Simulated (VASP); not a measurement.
A run of VASP 6.6.1 is set up as follows.

INCAR

```
PREC = Accurate
ENCUT = 600
EDIFF = 1E-6
ISMEAR = 0
SIGMA = 0.1
LREAL = F
LASPH = T
NELM = 120
ALGO = Normal
ISIF = 2
LWAVE = F
LCHARG = T
GGA = PS
LELF = T
LVHAR = T
NBANDS = 32
GGA_COMPAT = F
```

The input KPOINTS:

```
regular mesh
0
Gamma
  10 10 2
```

Contents of POSCAR:

```
Be2S
1.0
    3.3290851945      0.0000000000      0.0000000000
    0.0000000000      3.2379229622      0.0000000000
    0.0000000000      0.0000000000     16.7565896790
Be S
8 4
Direct
    0.2348484583      0.7500000000      0.1909314560
    0.2651515417      0.2500000000      0.6909314560
    0.7651439955      0.7500000000      0.7030842403
    0.7348560045      0.2500000000      0.2030842403
    0.7348484583      0.7500000000      0.3090685440
    0.7651515417      0.2500000000      0.8090685440
    0.2348560045      0.2500000000      0.2969157597
    0.2651439955      0.7500000000      0.7969157597
    0.2651525654      0.2500000000      0.8816437912
    0.2348474346      0.7500000000      0.3816437912
    0.7651525654      0.2500000000      0.6183562088
    0.7348474346      0.7500000000      0.1183562088
```

Potentials or basis: VASP PAW PBE potentials, release 64 (Be, S).

Launch:

```sh
$ cat potpaw_PBE.64/Be/POTCAR potpaw_PBE.64/S/POTCAR > POTCAR
$ mpirun -np 1 vasp_std > vasp.out
```

Task: Estimate the pressure.

Result: -1.2 GPa.

Task: Predict the band gap on the k mesh.

Result: Zero (bands 20 and 21 overlap by 2.32 eV).

Forces in eV/Å, atoms in the order of the input:
```
Be   0.000  0.000 -0.004
Be   0.000  0.000 -0.004
Be   0.000  0.000 -0.049
Be   0.000  0.000 -0.049
Be   0.000  0.000  0.004
Be   0.000  0.000  0.004
Be   0.000  0.000  0.049
Be   0.000  0.000  0.049
S    0.000  0.000 -0.084
S    0.000  0.000 -0.084
S    0.000  0.000  0.084
S    0.000  0.000  0.084
```

Caveat: the PAW data sets were made with another functional, which shifts forces and pressure a little; this functional lacks dispersion, which binds layers or chains, so the pressure and a relaxed spacing across them are unreliable.

Timing: the PBEsol single point behind this (12 atoms in its input) needed 15 min of wall time on one MPI rank of virtual AMD Turin. The host was shared with other jobs.
